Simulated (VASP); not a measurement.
Si:

```
Si
1.0
     0.00000    2.73492    2.73492
     2.73492    0.00000    2.73492
     2.73492    2.73492    0.00000
Si
2
Direct
  0.00000 0.00000 0.00000
  0.25000 0.25000 0.25000
```

Program: VASP 6.6.1. Alike in all runs: level PBE; potentials or basis VASP PAW PBE potentials, release 64 (Si); no spin polarisation; cell as given; cutoff (eV) 520; smearing fermi-dirac 0.05 eV. Hardware: 1 thread of Intel(R) Xeon(R) 6975P-C (Granite Rapids) (shared host).

Q: Order these runs on this cell by their wall time, lowest first.
A. task electric field gradients; k mesh 10 × 10 × 10
B. task electric field gradients; k mesh 4 × 4 × 4
C. task single point; k mesh 18 × 18 × 18

A: B (4.1 s), A (11 s), C (38 s).

Caveats: some runs use coarse meshes.
